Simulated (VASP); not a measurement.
Write the native input for VASP 6.6.1 that does the following.

```
Task                   : single point
Functional             : LDA
Potentials or basis    : VASP PAW LDA potentials, release 64 (Cs_sv, Br)
Cutoff                 : 500 eV
k mesh                 : 6 × 6 × 6
Occupations            : gaussian, width 0.02 eV
Spin                   : no spin polarisation
Dipole correction      : no
Further INCAR settings : ALGO = Normal; EDIFF = 1e-06; NBANDS = 15
```

The structure of CsBr lies in POSCAR:

```
CsBr
1.0
    4.3893097666      0.0000000000      0.0000000000
    0.0000000000      4.3893097666      0.0000000000
    0.0000000000      0.0000000000      4.3893097666
Cs Br
1 1
Direct
    0.0000000000      0.0000000000      0.0000000000
    0.5000000000      0.5000000000      0.5000000000
```

One way to write it, as run:

INCAR

```
PREC = Accurate
ENCUT = 500
EDIFF = 1E-6
ISMEAR = 0
SIGMA = 0.02
LREAL = F
LASPH = T
NELM = 120
ALGO = Normal
ISIF = 2
LWAVE = F
LCHARG = F
NBANDS = 15
GGA_COMPAT = F
```

KPOINTS

```
Automatic mesh
0
Gamma
  6 6 6
```

Potentials or basis: VASP PAW LDA potentials, release 64 (Cs_sv, Br).

Command:

```console
$ cat potpaw_LDA.64/Cs_sv/POTCAR potpaw_LDA.64/Br/POTCAR > POTCAR
$ mpirun -np 1 vasp_std > vasp.out
```

It gave:

```json
{"Pressure": "-2.3 GPa", "Band gap on the k mesh": "3.87 eV, indirect (least direct gap 3.89 eV)"}
```

Caveat: spin-orbit coupling is left out, which moves the levels of the heavy elements.

Run time: 10 s on 1 thread of Intel(R) Xeon(R) Platinum 8259CL CPU @ 2.50GHz (Skylake/Cascade Lake) (shared host), peak memory 0.16 GiB.
